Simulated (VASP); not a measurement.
# K (I4/mmm) in VASP: further runs

Runs on K. Level: PBEsol. Tasks: single point, relaxation of cell and atoms.

Everything below comes from runs of VASP 6.6.1. Logs are shortened: lines on timing, memory, paths and dates and some standing lists are left out, and cuts for length are marked.

### 1 The cell of the first run

The structure is tetragonal, space group I4/mmm (No. 139). The conventional cell has a = 5.330 Å, b = 5.330 Å, c = 4.985 Å, α = 90.00°, β = 90.00°, γ = 90.00°.

### 2 Single point, PBEsol

INCAR

```
PREC = Accurate ; ENCUT = 520
EDIFF = 1E-7 ; ISMEAR = 0
SIGMA = 0.1 ; LREAL = False
LASPH = True ; NELM = 60
ALGO = Fast ; ISIF = 2
LWAVE = False ; LCHARG = False
GGA = PS ; NBANDS = 10
```

KPOINTS

```
regular mesh
0
Gamma
  12 12 12
```

POSCAR

```
K
1.0
   -2.6651830933      2.6651830933      2.4922557510
    2.6651830933     -2.6651830933      2.4922557510
    2.6651830933      2.6651830933     -2.4922557510
K
1
Direct
    0.0000000000      0.0000000000      0.0000000000
```

Potentials or basis: VASP PAW PBE potentials, release 64 (K_sv).

On the command line:

```console
> cat potpaw_PBE.64/K_sv/POTCAR > POTCAR
> mpirun -np 1 vasp_std > vasp.out
```

OUTCAR:

```text
PREC = Accurate
   ENCUT = 520
   EDIFF = 1E-7
   ISMEAR = 0
   LREAL = False
   LASPH = True
   NELM = 60
   ISIF = 2
   GGA = PS

 ion  position               nearest neighbor table
   1  0.000  0.000  0.000-

  LATTYP: Found a body centered tetragonal cell.
 ALAT       =     5.3303661866
 C/A-ratio  =     0.9351161492

  Lattice vectors:

 A1 = (  -2.6651830933,   2.6651830933,   2.4922557510)
 A2 = (   2.6651830933,  -2.6651830933,   2.4922557510)
 A3 = (   2.6651830933,   2.6651830933,  -2.4922557510)

Analysis of symmetry for initial positions (statically):
=====================================================================
 Subroutine PRICEL returns:
 Original cell was already a primitive cell.

 Routine SETGRP: Setting up the symmetry group for a
 body centered tetragonal supercell.

 Subroutine GETGRP returns: Found 16 space group operations
 (whereof 16 operations were pure point group operations)
 out of a pool of 16 trial point group operations.

The static configuration has the point symmetry D_4h.

Analysis of symmetry for dynamics (positions and initial velocities):
=====================================================================
 Subroutine PRICEL returns:
 Original cell was already a primitive cell.

 Routine SETGRP: Setting up the symmetry group for a
 body centered tetragonal supercell.

 Subroutine GETGRP returns: Found 16 space group operations
 (whereof 16 operations were pure point group operations)
 out of a pool of 16 trial point group operations.

The dynamic configuration has the point symmetry D_4h.

 Subroutine INISYM returns: Found 16 space group operations
 (whereof 16 operations are pure point group operations),
 and found     1 'primitive' translations

----------------------------------------------------------------------------------------

                                     Primitive cell

  volume of cell :      70.8120

  direct lattice vectors                    reciprocal lattice vectors
    -2.665183093  2.665183093  2.492255751     0.000000000  0.187604372  0.200621465
     2.665183093 -2.665183093  2.492255751     0.187604372  0.000000000  0.200621465
     2.665183093  2.665183093 -2.492255751     0.187604372  0.187604372  0.000000000

  length of vectors
     4.518599404  4.518599404  4.518599404     0.274671390  0.274671390  0.265312647

  position of ions in fractional coordinates (direct lattice)
     0.000000000  0.000000000  0.000000000

  ion indices of the primitive-cell ions
   primitive index   ion index
                 1           1

----------------------------------------------------------------------------------------

 KPOINTS: regular mesh

Automatic generation of k-mesh.
 Grid dimensions read from file:
 generate k-points for:   12   12   12

 Generating k-lattice:

  Cartesian coordinates                     Fractional coordinates (reciprocal lattice)
     0.000000000  0.015633698  0.016718455     0.083333333  0.000000000  0.000000000
     0.015633698  0.000000000  0.016718455     0.000000000  0.083333333  0.000000000
     0.015633698  0.015633698  0.000000000     0.000000000  0.000000000  0.083333333

  Length of vectors
     0.022889283  0.022889283  0.022109387

  Shift w.r.t. Gamma in fractional coordinates (k-lattice)
     0.000000000  0.000000000  0.000000000

 Subroutine IBZKPT returns following result:
 ===========================================

 Found    163 irreducible k-points:

 Following reciprocal coordinates:
            Coordinates               Weight
  0.000000  0.000000  0.000000      1.000000
  0.083333 -0.000000  0.000000      8.000000
  0.166667 -0.000000  0.000000      8.000000
  0.250000  0.000000 -0.000000      8.000000
  0.333333 -0.000000  0.000000      8.000000
  0.416667 -0.000000  0.000000      8.000000
[... 16 lines left out ...]
  0.500000  0.166667  0.000000     16.000000
 -0.416667  0.166667  0.000000     16.000000
 [... further k-points ...]
   k-points           NKPTS =    163   k-points in BZ     NKDIM =    163   number of bands    NBANDS=     10
   number of dos      NEDOS =    301   number of ions     NIONS =      1
   total plane-waves  NPLWV =  46656
   dimension x,y,z NGX =    36 NGY =   36 NGZ =   36
   dimension x,y,z NGXF=    72 NGYF=   72 NGZF=   72
   ions per type =               1
   NGX,Y,Z   is equivalent  to a cutoff of  13.24, 13.24, 13.24 a.u.
   NGXF,Y,Z  is equivalent  to a cutoff of  26.49, 26.49, 26.49 a.u.
 SYSTEM =  unknown system
   PREC   = accura    normal or accurate (medium, high low for compatibility)
   ISTART =      0    job   : 0-new  1-cont  2-samecut
   ICHARG =      2    charge: 1-file 2-atom 10-const
   ISPIN  =      1    spin polarized calculation?
   LNONCOLLINEAR =      F non collinear calculations
   LSORBIT =      F    spin-orbit coupling
   LASPH  =      T    aspherical Exc in radial PAW
   ENCUT  =  520.0 eV  38.22 Ry    6.18 a.u.   8.40  8.40  8.40*2*pi/ulx,y,z
   NELM   =     60;   NELMIN=  2; NELMDL= -5     # of ELM steps
   EDIFF  = 0.1E-06   stopping-criterion for ELM
   LREAL  =      F    real-space projection
   EDIFFG = 0.1E-05   stopping-criterion for IOM
   NSW    =      0    number of steps for IOM
   IBRION =     -1    ionic relax: 0-MD 1-quasi-New 2-CG
   NFREE  =      0    steps in history (QN), initial steepest desc. (CG)
   ISIF   =      2    stress and relaxation
   ISYM   =      2    0-nonsym 1-usesym 2-fastsym
   POTIM  = 0.5000    time-step for ionic-motion
   TEBEG  =    0.0;   TEEND  =   0.0 temperature during run
   PSTRESS=    0.0 pullay stress
   NELECT =       9.0000    total number of electrons
   NUPDOWN=      -1.0000    fix difference up-down
   EMIN   =  10.00;   EMAX   =-10.00  energy-range for DOS
   EFERMI =   0.00;   METHOD = LEGACY
   ISMEAR =     0;   SIGMA  =   0.10  broadening in eV -4-tet -1-fermi 0-gaus
   EFERMI_NEDOS =   21; number of points for ismear=-14 and -15
   IALGO  =     68    algorithm
   IMIX   =      4    mixing-type and parameters
     AMIX     =   0.40;   BMIX     =  1.00
     AMIX_MAG =   1.60;   BMIX_MAG =  1.00
  volume/ion in A,a.u.               =      70.81       477.86
  Fermi-wavevector in a.u.,A,eV,Ry     =   0.823102  1.555436  9.217896  0.677496
  Thomas-Fermi vector in A             =   1.934553
   LORBIT       =      0    0 simple, 1 ext, 2 COOP (PROOUT), +10 PAW based schemes
   GGA     = PS    functional components
   LHFCALC =     F    Hartree Fock is set to
   AEXX    =    0.0000 exact exchange contribution
   IVDW    =     0    specifies the selected vdW correction
   LEPSILON=     F    determine dielectric tensor
   LRPA    =     F    only Hartree local field effects (RPA)
 non-spin polarized calculation
 RMM-DIIS sequential band-by-band and
 Gauss-broadening in eV      SIGMA  =   0.10
  energy-cutoff  :      520.00
  volume of cell :       70.81
 maximum number of plane-waves:      1930
 NGX is ok and might be reduce to    36
   NGX = 17   NGY = 17   NGZ = 17

 number of electron       9.0000000 magnetization

 Free energy of the ion-electron system (eV)
  ---------------------------------------------------
  ext. energy  EPLUGINS =         0.00000000
  ---------------------------------------------------
  free energy    TOTEN  =        -1.13431209 eV

  energy without entropy =       -1.13034735  energy(sigma->0) =       -1.13232972

 E-fermi :  -0.0936     XC(G=0):  -5.7916

 val. band max:       -0.1061458948   @ k =  -0.2500  -0.3333   0.2500
 cond. band min:      -0.0884373918   @ k =   0.3333   0.0833   0.0833
 fundamental gap:      0.0177085031
 Fermi energy:        -0.0936344024

 k-point     1 :       0.0000    0.0000    0.0000
  band No.  band energies     occupation
      1     -32.0551      2.00000
      2     -15.5625      2.00000
      3     -15.5618      2.00000
      4     -15.5618      2.00000
      5      -2.2978      2.00000
      6       4.0224      0.00000
      7       4.3797      0.00000
      8       4.3797      0.00000
      9       4.9540      0.00000
     10       5.4187      0.00000

 k-point     2 :       0.0833   -0.0000    0.0000
  band No.  band energies     occupation
      1     -32.0547      2.00000
      2     -15.5676      2.00000
      3     -15.5636      2.00000
      4     -15.5622      2.00000
      5      -2.2064      2.00000
      6       3.9819      0.00000
      7       4.2344      0.00000
      8       4.3620      0.00000
      9       4.9158      0.00000
     10       5.2806      0.00000

 k-point     3 :       0.1667   -0.0000    0.0000
  band No.  band energies     occupation
      1     -32.0538      2.00000
      2     -15.5821      2.00000
      3     -15.5687      2.00000
      4     -15.5627      2.00000
      5      -1.9365      2.00000
      6       3.6981      0.00000
      7       3.7586      0.00000
      8       4.4988      0.00000
      9       4.9458      0.00000
     10       5.1494      0.00000

 k-point     4 :       0.2500    0.0000   -0.0000
  band No.  band energies     occupation
      1     -32.0525      2.00000
      2     -15.6018      2.00000
      3     -15.5755      2.00000
      4     -15.5632      2.00000
      5      -1.5014      2.00000
      6       2.9535      0.00000
      7       3.4554      0.00000
      8       4.8216      0.00000
      9       5.0706      0.00000
     10       5.1241      0.00000
[... 222 lines left out ...]
 k-point    22 :       0.4167    0.1667    0.0000
  band No.  band energies     occupation
      1     -32.0497      2.00000
      2     -15.6338      2.00000
      3     -15.5954      2.00000
      4     -15.5701      2.00000
      5       0.6500      0.00000
      6       0.8216      0.00000
      7       2.5132      0.00000
      8       4.5594      0.00000
      9       5.5042      0.00000
     10       5.7491      0.00000

 k-point    23 :       0.5000    0.1667    0.0000
  band No.  band energies     occupation
      1     -32.0500      2.00000
      2     -15.6300      2.00000
      3     -15.5929      2.00000
      4     -15.5692      2.00000
      5      -0.0621      0.65594
      6       1.5459      0.00000
      7       2.5700      0.00000
      8       4.6756      0.00000
      9       5.3090      0.00000
     10       5.7328      0.00000

 k-point    24 :      -0.4167    0.1667    0.0000
  band No.  band energies     occupation
      1     -32.0509      2.00000
      2     -15.6209      2.00000
      3     -15.5858      2.00000
      4     -15.5678      2.00000
      5      -0.7335      2.00000
      6       2.2220      0.00000
      7       2.7917      0.00000
      8       4.8982      0.00000
      9       5.0221      0.00000
     10       5.6261      0.00000

 [... further k-points ...]

------------------------ aborting loop because EDIFF is reached ----------------------------------------

  FORCE on cell =-STRESS in cart. coord.  units (eV):
  Direction    XX          YY          ZZ          XY          YZ          ZX
  --------------------------------------------------------------------------------------
  -------------------------------------------------------------------------------------
  Total       -0.0048182     -0.0048182      0.0076910      0.0000000      0.0000000      0.0000000
  in kB       -0.1090150     -0.1090150      0.1740159      0.0000000      0.0000000      0.0000000
  external PRESSURE =      -0.0146714 kB  Pullay stress =       0.0000000 kB

 VOLUME and BASIS-vectors are now :
 -----------------------------------------------------------------------------
  energy-cutoff  :      520.00
  volume of cell :       70.81
      direct lattice vectors                 reciprocal lattice vectors
    -2.665183093  2.665183093  2.492255751     0.000000000  0.187604372  0.200621465
     2.665183093 -2.665183093  2.492255751     0.187604372  0.000000000  0.200621465
     2.665183093  2.665183093 -2.492255751     0.187604372  0.187604372  0.000000000

 POSITION                                       TOTAL-FORCE (eV/Angst)
 -----------------------------------------------------------------------------------
      0.00000      0.00000      0.00000         0.000000      0.000000      0.000000
 -----------------------------------------------------------------------------------
    total drift:                               -0.000000     -0.000000      0.000000

  FREE ENERGIE OF THE ION-ELECTRON SYSTEM (eV)
  ---------------------------------------------------
  free  energy   TOTEN  =        -1.1343120890 eV

  energy  without entropy=       -1.1303473505  energy(sigma->0) =       -1.13232972
```

Wall time 3.5 min (1 thread of AMD EPYC 7R43 (Zen 3), shared host); peak memory 0.24 GiB.

What came out:

```
Free energy            : -1.1343 eV
Pressure               : 0.0 GPa
Band gap on the k mesh : zero (an odd number of electrons rules out a gap without spin polarisation)
```

Levels at points of the mesh, in eV from the Fermi level:
| k point | band 3 | band 4 | band 5 | band 6 | band 7 | band 8 |
| --- | --- | --- | --- | --- | --- | --- |
| (0.00, 0.00, 0.00) | -15.47 | -15.47 | -2.20 | 4.12 | 4.47 | 4.47 |
| (0.50, 0.00, 0.00) | -15.50 | -15.47 | 0.50 | 0.78 | 3.06 | 5.01 |
| (0.50, 0.50, 0.00) | -15.49 | -15.47 | 0.36 | 0.60 | 3.46 | 4.79 |
| (0.50, 0.50, 0.50) | -15.53 | -15.52 | 1.56 | 1.76 | 3.32 | 3.32 |

Caveat: the PAW data sets were made with another functional, which shifts forces and pressure a little.

### 3 Relaxation of cell and atoms, PBEsol

This run uses another cell than the first one, of 72.95 Å³/atom.

INCAR

```
PREC = Accurate ; ENCUT = 600
EDIFF = 1E-7 ; ISMEAR = 0
SIGMA = 0.1 ; LREAL = F
LASPH = T ; NELM = 100
ALGO = Fast ; ISIF = 3
LWAVE = F ; LCHARG = F
GGA = PS ; IBRION = 2
NSW = 80 ; EDIFFG = -0.01
```

KPOINTS

```
Automatic mesh
0
Gamma
  12 12 12
```

POSCAR

```
K
1.0
   -2.6976076924      2.6976076924      2.5061233639
    2.6976076924     -2.6976076924      2.5061233639
    2.6976076924      2.6976076924     -2.5061233639
K
1
Direct
    0.0000000000      0.0000000000      0.0000000000
```

Potentials or basis: VASP PAW PBE potentials, release 64 (K_sv).

On the command line:

```console
> cat potpaw_PBE.64/K_sv/POTCAR > POTCAR
> mpirun -np 1 vasp_std > vasp.out
```

Wall time 16 min (1 thread of AMD EPYC 7R43 (Zen 3), shared host); peak memory 0.25 GiB.

The run converged. Its results:

```yaml
Free_energy: -1.1343 eV
Relaxed_volume: 70.89 Å³/atom
Relaxed_cell: a = 4.521 Å, b = 4.521 Å, c = 4.521 Å, α = 107.63°, β = 107.63°, γ = 113.21°
Space_group_after_relaxing_to_0.1_Å: I4/mmm (No. 139)
Energy_gained_by_relaxing: 0.6 meV/atom
Ionic_steps: 7
Pressure_after_relaxing: 0.0 GPa
Band_gap_on_the_k_mesh: zero (an odd number of electrons rules out a gap without spin polarisation)
```

The path:
```
step  energy change (eV)  largest force (eV/Å)  pressure (GPa)  volume (Å³)
   1              0.0000                0.0000           -0.10        72.95
   2             -0.0003                0.0000           -0.06        72.48
   3             -0.0004                0.0000           -0.06        72.13
   4             -0.0006                0.0000           -0.04        71.43
   5             -0.0005                0.0000            0.05        70.05
   6             -0.0006                0.0000            0.01        70.79
   7             -0.0006                0.0000            0.00        70.89
```

Final structure:
```
K
1.0
    -2.66892    2.66892    2.48806
     2.66892   -2.66892    2.48806
     2.66892    2.66892   -2.48806
K
1
Direct
  0.00000 0.00000 0.00000
```

Levels at points of the mesh, in eV from the Fermi level:
```
           k point  band 3  band 4  band 5  band 6  band 7  band 8
(0.00, 0.00, 0.00)  -15.47  -15.47   -2.20    4.10    4.48    4.48
(0.50, 0.00, 0.00)  -15.50  -15.47    0.51    0.78    3.06    5.01
(0.50, 0.50, 0.00)  -15.49  -15.47    0.35    0.60    3.47    4.78
(0.50, 0.50, 0.50)  -15.53  -15.52    1.55    1.77    3.31    3.31
```

Caveat: the PAW data sets were made with another functional, which shifts forces and pressure a little.
